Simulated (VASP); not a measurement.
# InC2 (Pa-3) in VASP: a series of runs

The runs below take InC2 through single point, with PBE.

Program: VASP 6.6.1. These are calculated values, not measurements. Logs are shortened: lines on timing, memory, paths and dates and some standing lists are left out, and cuts for length are marked.

### Step 1. The cell of the first run

The structure is cubic, space group Pa-3 (No. 205). Conventional cell: a = 5.549 Å, b = 5.549 Å, c = 5.549 Å, α = 90.00°, β = 90.00°, γ = 90.00°. Within 3.2 Å of In (site symmetry -3) lie 12 C at 2.46 to 3.19 Å. Within 1.7 Å of C (site symmetry 3) lie 1 C at 1.29 Å.

The cell was generated, and may not be a known phase.

### Step 2. Single point, PBE

INCAR

```
PREC = Accurate ; ENCUT = 520
EDIFF = 1E-7 ; ISMEAR = 0
SIGMA = 0.1 ; LREAL = F
LASPH = T ; NELM = 80
ALGO = Normal ; ISIF = 2
LWAVE = F ; LCHARG = T
GGA = PE ; LELF = T
LVHAR = T ; NBANDS = 54
```

KPOINTS

```
Automatic mesh
0
Gamma
  8 8 8
```

POSCAR

```
InC2
1.0
    5.5490869863      0.0000000000      0.0000000000
    0.0000000000      5.5490869863      0.0000000000
    0.0000000000      0.0000000000      5.5490869863
In C
4 8
Direct
    0.0000000000      0.0000000000      0.0000000000
    0.5000000000      0.0000000000      0.5000000000
    0.5000000000      0.5000000000      0.0000000000
    0.0000000000      0.5000000000      0.5000000000
    0.5671143601      0.9328856399      0.0671143601
    0.9328856399      0.0671143601      0.5671143601
    0.0671143601      0.5671143601      0.9328856399
    0.4328856399      0.4328856399      0.4328856399
    0.5671143601      0.5671143601      0.5671143601
    0.9328856399      0.4328856399      0.0671143601
    0.0671143601      0.9328856399      0.4328856399
    0.4328856399      0.0671143601      0.9328856399
```

Potentials or basis: VASP PAW PBE potentials, release 64 (In_d, C).

The run is started by

```bash
cat potpaw_PBE.64/In_d/POTCAR potpaw_PBE.64/C/POTCAR > POTCAR
mpirun -np 1 vasp_std > vasp.out
```

OUTCAR:

```text
PREC = Accurate
   ENCUT = 520
   EDIFF = 1E-7
   ISMEAR = 0
   LREAL = F
   LASPH = T
   NELM = 80
   ISIF = 2
   GGA = PE

 ion  position               nearest neighbor table
   1  0.000  0.000  0.000-   5 2.46   6 2.46   7 2.46  10 2.46  11 2.46  12 2.46   2 3.92   3 3.92
                             4 3.92   2 3.92   4 3.92   3 3.92   4 3.92   4 3.92   2 3.92   3 3.92
   2  0.500  0.000  0.500-   5 2.46   6 2.46   8 2.46   9 2.46  11 2.46  12 2.46   1 3.92   3 3.92
                             4 3.92   1 3.92   3 3.92   3 3.92   4 3.92   3 3.92   1 3.92   4 3.92
   3  0.500  0.500  0.000-   5 2.46   7 2.46   8 2.46   9 2.46  10 2.46  12 2.46   1 3.92   2 3.92
                             4 3.92   2 3.92   4 3.92   1 3.92   2 3.92   2 3.92   1 3.92   4 3.92
   4  0.000  0.500  0.500-   6 2.46   7 2.46   8 2.46   9 2.46  10 2.46  11 2.46   1 3.92   2 3.92
                             3 3.92   1 3.92   3 3.92   1 3.92   2 3.92   1 3.92   2 3.92   3 3.92
   5  0.567  0.933  0.067-  12 1.29   2 2.46   3 2.46   1 2.46
   6  0.933  0.067  0.567-  11 1.29   2 2.46   4 2.46   1 2.46
   7  0.067  0.567  0.933-  10 1.29   3 2.46   4 2.46   1 2.46
   8  0.433  0.433  0.433-   9 1.29   3 2.46   4 2.46   2 2.46
   9  0.567  0.567  0.567-   8 1.29   3 2.46   4 2.46   2 2.46
  10  0.933  0.433  0.067-   7 1.29   3 2.46   4 2.46   1 2.46
  11  0.067  0.933  0.433-   6 1.29   2 2.46   4 2.46   1 2.46
  12  0.433  0.067  0.933-   5 1.29   2 2.46   3 2.46   1 2.46

  LATTYP: Found a simple cubic cell.
 ALAT       =     5.5490869863

  Lattice vectors:

 A1 = (   5.5490869863,   0.0000000000,   0.0000000000)
 A2 = (   0.0000000000,   5.5490869863,   0.0000000000)
 A3 = (   0.0000000000,   0.0000000000,   5.5490869863)

Analysis of symmetry for initial positions (statically):
=====================================================================
 Subroutine PRICEL returns:
 Original cell was already a primitive cell.

 Routine SETGRP: Setting up the symmetry group for a
 simple cubic supercell.

 Subroutine GETGRP returns: Found 24 space group operations
 (whereof  6 operations were pure point group operations)
 out of a pool of 48 trial point group operations.

The static configuration has the point symmetry S_6 .
 The point group associated with its full space group is T_h .

Analysis of symmetry for dynamics (positions and initial velocities):
=====================================================================
 Subroutine PRICEL returns:
 Original cell was already a primitive cell.

 Routine SETGRP: Setting up the symmetry group for a
 simple cubic supercell.

 Subroutine GETGRP returns: Found 24 space group operations
 (whereof  6 operations were pure point group operations)
 out of a pool of 48 trial point group operations.

The dynamic configuration has the point symmetry S_6 .
 The point group associated with its full space group is T_h .

 Subroutine INISYM returns: Found 24 space group operations
 (whereof  6 operations are pure point group operations),
 and found     1 'primitive' translations

----------------------------------------------------------------------------------------

                                     Primitive cell

  volume of cell :     170.8695

  direct lattice vectors                    reciprocal lattice vectors
     5.549086986  0.000000000  0.000000000     0.180209826  0.000000000  0.000000000
     0.000000000  5.549086986  0.000000000     0.000000000  0.180209826  0.000000000
     0.000000000  0.000000000  5.549086986     0.000000000  0.000000000  0.180209826

  length of vectors
     5.549086986  5.549086986  5.549086986     0.180209826  0.180209826  0.180209826

  position of ions in fractional coordinates (direct lattice)
     0.000000000  0.000000000  0.000000000
     0.500000000  0.000000000  0.500000000
     0.500000000  0.500000000  0.000000000
     0.000000000  0.500000000  0.500000000
     0.567114360  0.932885640  0.067114360
     0.932885640  0.067114360  0.567114360
     0.067114360  0.567114360  0.932885640
     0.432885640  0.432885640  0.432885640
     0.567114360  0.567114360  0.567114360
     0.932885640  0.432885640  0.067114360
     0.067114360  0.932885640  0.432885640
     0.432885640  0.067114360  0.932885640

  ion indices of the primitive-cell ions
   primitive index   ion index
                 1           1
                 2           2
                 3           3
                 4           4
                 5           5
                 6           6
                 7           7
                 8           8
                 9           9
                10          10
                11          11
                12          12

----------------------------------------------------------------------------------------

 KPOINTS: Automatic mesh

Automatic generation of k-mesh.
 Grid dimensions read from file:
 generate k-points for:    8    8    8

 Generating k-lattice:

  Cartesian coordinates                     Fractional coordinates (reciprocal lattice)
     0.022526228  0.000000000  0.000000000     0.125000000  0.000000000  0.000000000
     0.000000000  0.022526228  0.000000000     0.000000000  0.125000000  0.000000000
     0.000000000  0.000000000  0.022526228     0.000000000  0.000000000  0.125000000

  Length of vectors
     0.022526228  0.022526228  0.022526228

  Shift w.r.t. Gamma in fractional coordinates (k-lattice)
     0.000000000  0.000000000  0.000000000

 Subroutine IBZKPT returns following result:
 ===========================================

 Found     45 irreducible k-points:

 Following reciprocal coordinates:
            Coordinates               Weight
  0.000000  0.000000  0.000000      1.000000
  0.125000  0.000000  0.000000      6.000000
  0.250000  0.000000  0.000000      6.000000
  0.375000  0.000000  0.000000      6.000000
  0.500000  0.000000  0.000000      3.000000
  0.125000  0.125000  0.000000     12.000000
[... 16 lines left out ...]
  0.250000  0.125000  0.125000     24.000000
  0.375000  0.125000  0.125000     24.000000
 [... further k-points ...]
   k-points           NKPTS =     45   k-points in BZ     NKDIM =     45   number of bands    NBANDS=     54
   number of dos      NEDOS =    301   number of ions     NIONS =     12
   total plane-waves  NPLWV =  74088
   dimension x,y,z NGX =    42 NGY =   42 NGZ =   42
   dimension x,y,z NGXF=    84 NGYF=   84 NGZF=   84
   ions per type =               4   8
   NGX,Y,Z   is equivalent  to a cutoff of  12.58, 12.58, 12.58 a.u.
   NGXF,Y,Z  is equivalent  to a cutoff of  25.17, 25.17, 25.17 a.u.
 SYSTEM =  unknown system
   PREC   = accura    normal or accurate (medium, high low for compatibility)
   ISTART =      0    job   : 0-new  1-cont  2-samecut
   ICHARG =      2    charge: 1-file 2-atom 10-const
   ISPIN  =      1    spin polarized calculation?
   LNONCOLLINEAR =      F non collinear calculations
   LSORBIT =      F    spin-orbit coupling
   LASPH  =      T    aspherical Exc in radial PAW
   ENCUT  =  520.0 eV  38.22 Ry    6.18 a.u.  10.32 10.32 10.32*2*pi/ulx,y,z
   NELM   =     80;   NELMIN=  2; NELMDL= -5     # of ELM steps
   EDIFF  = 0.1E-06   stopping-criterion for ELM
   LREAL  =      F    real-space projection
   EDIFFG = 0.1E-05   stopping-criterion for IOM
   NSW    =      0    number of steps for IOM
   IBRION =     -1    ionic relax: 0-MD 1-quasi-New 2-CG
   NFREE  =      0    steps in history (QN), initial steepest desc. (CG)
   ISIF   =      2    stress and relaxation
   ISYM   =      2    0-nonsym 1-usesym 2-fastsym
   POTIM  = 0.5000    time-step for ionic-motion
   TEBEG  =    0.0;   TEEND  =   0.0 temperature during run
   PSTRESS=    0.0 pullay stress
   NELECT =      84.0000    total number of electrons
   NUPDOWN=      -1.0000    fix difference up-down
   EMIN   =  10.00;   EMAX   =-10.00  energy-range for DOS
   EFERMI =   0.00;   METHOD = LEGACY
   ISMEAR =     0;   SIGMA  =   0.10  broadening in eV -4-tet -1-fermi 0-gaus
   EFERMI_NEDOS =   21; number of points for ismear=-14 and -15
   IALGO  =     38    algorithm
   IMIX   =      4    mixing-type and parameters
     AMIX     =   0.40;   BMIX     =  1.00
     AMIX_MAG =   1.60;   BMIX_MAG =  1.00
  volume/ion in A,a.u.               =      14.24        96.09
  Fermi-wavevector in a.u.,A,eV,Ry     =   1.292051  2.441623 22.713516  1.669396
  Thomas-Fermi vector in A             =   2.423783
   LORBIT       =      0    0 simple, 1 ext, 2 COOP (PROOUT), +10 PAW based schemes
   GGA     = PE    functional components
   LHFCALC =     F    Hartree Fock is set to
   AEXX    =    0.0000 exact exchange contribution
   IVDW    =     0    specifies the selected vdW correction
   LEPSILON=     F    determine dielectric tensor
   LRPA    =     F    only Hartree local field effects (RPA)
 non-spin polarized calculation
 Gauss-broadening in eV      SIGMA  =   0.10
  energy-cutoff  :      520.00
  volume of cell :      170.87
 maximum number of plane-waves:      4636
 NGX is ok and might be reduce to    42

 number of electron      84.0000071 magnetization

 Free energy of the ion-electron system (eV)
  ---------------------------------------------------
  ext. energy  EPLUGINS =         0.00000000
  ---------------------------------------------------
  free energy    TOTEN  =       -70.70451984 eV

  energy without entropy =      -70.68638032  energy(sigma->0) =      -70.69545008

 E-fermi :   6.0456     XC(G=0): -10.5297

 val. band max:        6.0423098750   @ k =   0.3750   0.2500   0.2500
 cond. band min:       6.0602251016   @ k =  -0.1250   0.5000   0.0000
 fundamental gap:      0.0179152266
 Fermi energy:         6.0455513689

 k-point     1 :       0.0000    0.0000    0.0000
  band No.  band energies     occupation
      1      -9.1733      2.00000
      2      -9.1733      2.00000
      3      -9.1733      2.00000
      4      -8.9409      2.00000
      5      -8.2445      2.00000
      6      -8.2445      2.00000
[... 46 lines left out ...]
     53      13.4263      0.00000
     54      13.4264      0.00000

 k-point     2 :       0.1250    0.0000    0.0000
  band No.  band energies     occupation
      1      -9.1535      2.00000
      2      -9.1535      2.00000
      3      -9.1491      2.00000
      4      -8.9093      2.00000
      5      -8.2421      2.00000
      6      -8.2402      2.00000
[... 46 lines left out ...]
     53      13.2801      0.00000
     54      13.4366      0.00000

 k-point     3 :       0.2500    0.0000    0.0000
  band No.  band energies     occupation
      1      -9.1027      2.00000
      2      -9.1026      2.00000
      3      -9.0808      2.00000
      4      -8.8415      2.00000
      5      -8.2357      2.00000
      6      -8.2338      2.00000
[... 46 lines left out ...]
     53      12.9850      0.00000
     54      13.1736      0.00000
[... 1084 lines left out ...]
 k-point    23 :       0.2500    0.1250    0.1250
  band No.  band energies     occupation
      1      -9.0564      2.00000
      2      -9.0531      2.00000
      3      -9.0368      2.00000
      4      -8.7709      2.00000
      5      -8.2382      2.00000
      6      -8.2362      2.00000
[... 46 lines left out ...]
     53      12.7996      0.00000
     54      13.0105      0.00000

 k-point    24 :       0.3750    0.1250    0.1250
  band No.  band energies     occupation
      1      -8.9965      2.00000
      2      -8.9937      2.00000
      3      -8.9332      2.00000
      4      -8.7496      2.00000
      5      -8.2551      2.00000
      6      -8.2485      2.00000
[... 46 lines left out ...]
     53      12.5965      0.00000
     54      12.6961      0.00000

 [... further k-points ...]

------------------------ aborting loop because EDIFF is reached ----------------------------------------

  FORCE on cell =-STRESS in cart. coord.  units (eV):
  Direction    XX          YY          ZZ          XY          YZ          ZX
  --------------------------------------------------------------------------------------
  -------------------------------------------------------------------------------------
  Total        0.1777932      0.1777932      0.1777932     -0.0000000      0.0000000     -0.0000000
  in kB        1.6670975      1.6670975      1.6670975     -0.0000000      0.0000000     -0.0000000
  external PRESSURE =       1.6670975 kB  Pullay stress =       0.0000000 kB

 VOLUME and BASIS-vectors are now :
 -----------------------------------------------------------------------------
  energy-cutoff  :      520.00
  volume of cell :      170.87
      direct lattice vectors                 reciprocal lattice vectors
     5.549086986  0.000000000  0.000000000     0.180209826  0.000000000  0.000000000
     0.000000000  5.549086986  0.000000000     0.000000000  0.180209826  0.000000000
     0.000000000  0.000000000  5.549086986     0.000000000  0.000000000  0.180209826

 POSITION                                       TOTAL-FORCE (eV/Angst)
 -----------------------------------------------------------------------------------
      0.00000      0.00000      0.00000         0.000000      0.000000      0.000000
      2.77454      0.00000      2.77454         0.000000      0.000000      0.000000
      2.77454      2.77454      0.00000         0.000000      0.000000      0.000000
      0.00000      2.77454      2.77454         0.000000      0.000000      0.000000
      3.14697      5.17666      0.37242         0.045459     -0.045459      0.045459
      5.17666      0.37242      3.14697        -0.045459      0.045459      0.045459
      0.37242      3.14697      5.17666         0.045459      0.045459     -0.045459
      2.40212      2.40212      2.40212        -0.045459     -0.045459     -0.045459
      3.14697      3.14697      3.14697         0.045459      0.045459      0.045459
      5.17666      2.40212      0.37242        -0.045459     -0.045459      0.045459
      0.37242      5.17666      2.40212         0.045459     -0.045459     -0.045459
      2.40212      0.37242      5.17666        -0.045459      0.045459     -0.045459
 -----------------------------------------------------------------------------------
    total drift:                                0.000000     -0.000000     -0.000000

  FREE ENERGIE OF THE ION-ELECTRON SYSTEM (eV)
  ---------------------------------------------------
  free  energy   TOTEN  =       -70.7045198434 eV

  energy  without entropy=      -70.6863803176  energy(sigma->0) =      -70.69545008
```

Wall time 4.6 min (1 thread of Intel Xeon 6975P-C (Granite Rapids), shared host); peak memory 0.44 GiB.

What came out:

```yaml
Free_energy: -70.7045 eV
Pressure: 0.2 GPa
Largest_force: 0.079 eV/Å
Band_gap_on_the_k_mesh: zero (bands 42 and 43 overlap by 2.26 eV)
```

Forces on the atoms (eV/Å):
```
In   0.000  0.000  0.000
In   0.000  0.000  0.000
In   0.000  0.000  0.000
In   0.000  0.000  0.000
C    0.045 -0.045  0.045
C   -0.045  0.045  0.045
C    0.045  0.045 -0.045
C   -0.045 -0.045 -0.045
C    0.045  0.045  0.045
C   -0.045 -0.045  0.045
C    0.045 -0.045 -0.045
C   -0.045  0.045 -0.045
```

Caveat: spin-orbit coupling is left out, which moves the levels of the heavy elements.

### Step 3. Single point, PBE, collinear spin

This run uses another cell than the first one, of 11.13 Å³/atom.

INCAR

```
ALGO = Normal
EDIFF = 1E-6
ENCUT = 520
GGA = PE
ISIF = 2
ISMEAR = 0
ISPIN = 2
LASPH = True
LCHARG = False
LORBIT = 11
LREAL = False
LWAVE = False
MAGMOM = 0 0 0 0 1 1 1 1 1 1 1 1
NBANDS = 58
NELM = 150
PREC = Accurate
SIGMA = 0.1
```

KPOINTS

```
k-points
0
Gamma
  4 4 4
```

POSCAR

```
InC2
1.0
    5.1120217100      0.0000000000      0.0000000000
    0.0000000000      5.1120217100      0.0000000000
    0.0000000000      0.0000000000      5.1120217100
In C
4 8
Direct
    0.0000000000      0.0000000000      0.0000000000
    0.5000000000      0.0000000000      0.5000000000
    0.5000000000      0.5000000000      0.0000000000
    0.0000000000      0.5000000000      0.5000000000
    0.6190059900      0.8809940100      0.1190059900
    0.8809940100      0.1190059900      0.6190059900
    0.1190059900      0.6190059900      0.8809940100
    0.3809940100      0.3809940100      0.3809940100
    0.6190059900      0.6190059900      0.6190059900
    0.8809940100      0.3809940100      0.1190059900
    0.1190059900      0.8809940100      0.3809940100
    0.3809940100      0.1190059900      0.8809940100
```

Potentials or basis: VASP PAW PBE potentials, release 64 (In_d, C).

The run is started by

```bash
cat potpaw_PBE.64/In_d/POTCAR potpaw_PBE.64/C/POTCAR > POTCAR
mpirun -np 1 vasp_std > vasp.out
```

Wall time 2 min (1 thread of Intel Xeon 6975P-C (Granite Rapids), shared host); peak memory 0.34 GiB.

It converged, with:

* Free energy: -50.9024 eV
* Pressure: 27.3 GPa
* Largest force: 3.776 eV/Å
* Band gap on the k mesh: zero (filled and empty bands overlap)
* Net moment: 0.00 μB per cell
* Valence electrons inside the program's atomic spheres: In 11.99; C 2.25

Forces in eV/Å, atoms in the order of the input:
```
In   0.000  0.000  0.000
In   0.000  0.000  0.000
In   0.000  0.000  0.000
In   0.000  0.000  0.000
C   -2.180  2.180 -2.180
C    2.180 -2.180 -2.180
C   -2.180 -2.180  2.180
C    2.180  2.180  2.180
C   -2.180 -2.180 -2.180
C    2.180  2.180 -2.180
C   -2.180  2.180  2.180
C    2.180 -2.180  2.180
```

Levels at points of the mesh, in eV from the Fermi level:
Spin up:
```csv
k point,band 38,band 39,band 40,band 41,band 42,band 43,band 44,band 45,band 46,band 47
"(0.00, 0.00, 0.00)",-1.98,-1.98,-1.20,-0.90,-0.90,-0.90,1.66,1.66,1.66,2.31
"(0.50, 0.00, 0.00)",-2.05,-1.19,-1.19,-0.30,-0.30,0.44,0.44,1.17,1.17,2.29
"(0.50, 0.50, 0.00)",-1.30,-1.30,-1.30,0.50,0.50,0.50,0.50,0.93,0.93,0.93
"(0.50, 0.50, 0.50)",-1.44,-1.44,-1.44,-0.86,-0.86,-0.86,-0.86,1.06,1.06,1.06
```
Spin down:
| k point | band 39 | band 40 | band 41 | band 42 | band 43 | band 44 | band 45 | band 46 |
| --- | --- | --- | --- | --- | --- | --- | --- | --- |
| (0.00, 0.00, 0.00) | -1.98 | -1.20 | -0.90 | -0.90 | -0.90 | 1.66 | 1.66 | 1.66 |
| (0.50, 0.00, 0.00) | -1.19 | -1.19 | -0.30 | -0.30 | 0.44 | 0.44 | 1.17 | 1.17 |
| (0.50, 0.50, 0.00) | -1.30 | -1.30 | 0.50 | 0.50 | 0.50 | 0.50 | 0.93 | 0.93 |
| (0.50, 0.50, 0.50) | -1.44 | -1.44 | -0.86 | -0.86 | -0.86 | -0.86 | 1.06 | 1.06 |

Caveat: the cell stands under pressure; spin-orbit coupling is left out, which moves the levels of the heavy elements; forces of over 1 eV/Å act on the atoms, so gaps and moduli don't describe the material at rest.

The gap in the log of VASP goes by the Fermi energy; the results here count the filled bands.